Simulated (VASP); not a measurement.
A run of VASP 6.6.1 is set up as follows.

INCAR

```
SYSTEM = ErSc2Sb3
PREC = Accurate
ENCUT = 500
EDIFF = 1E-6
ISMEAR = 0
SIGMA = 0.1
LREAL = .FALSE.
LASPH = .TRUE.
NELM = 200
ALGO = Normal
ISIF = 2
LWAVE = .FALSE.
LCHARG = .FALSE.
GGA = PE
NBANDS = 32
GGA_COMPAT = .FALSE.
LMAXMIX = 6
```

KPOINTS

```
Automatic mesh
0
G
  6 6 6
  0 0 0
```

File POSCAR:

```
ErSc2Sb3
1.0
   -2.1108092565      2.9956120671      6.3283744663
    2.1108092565     -2.9956120671      6.3283744663
    2.1108092565      2.9956120671     -6.3283744663
Er Sc Sb
1 2 3
Direct
    0.0000000000      0.5000000000      0.5000000000
    0.6646095740      0.1646095740      0.5000000000
    0.3353904260      0.8353904260      0.5000000000
    0.1733913763      0.1733913763      1.0000000000
    0.8266086237      0.8266086237      1.0000000000
    0.5000000000      0.5000000000      1.0000000000
```

Potentials or basis: VASP PAW PBE potentials, release 64 (Er_3, Sc_sv, Sb), 4f in core.

The run is started by

```bash
$ cat potpaw_PBE.64/Er_3/POTCAR potpaw_PBE.64/Sc_sv/POTCAR potpaw_PBE.64/Sb/POTCAR > POTCAR
$ mpirun -np 1 vasp_std > vasp.out
```

What does it give for the pressure?

0.2 GPa.

Predict the band gap on the k mesh.

zero (bands 23 and 24 overlap by 1.34 eV).

Forces on the atoms (eV/Å):
```
Er   0.000  0.000  0.000
Sc   0.000  0.000 -0.005
Sc   0.000  0.000  0.005
Sb   0.000  0.000  0.021
Sb   0.000  0.000 -0.021
Sb   0.000  0.000  0.000
```

Caveat: spin-orbit coupling is left out, which moves the levels of the heavy elements; the 4f electrons are frozen in the core, so they carry no moment and show no levels. Spin polarisation is off, so any magnetic state and its effect on volume and gap are missing.

Run time: the PBE single point behind this (6 atoms in its input) took 12 min on one MPI rank of AMD EPYC 7R43 (Zen 3). The host was shared with other jobs, which can slow a run.
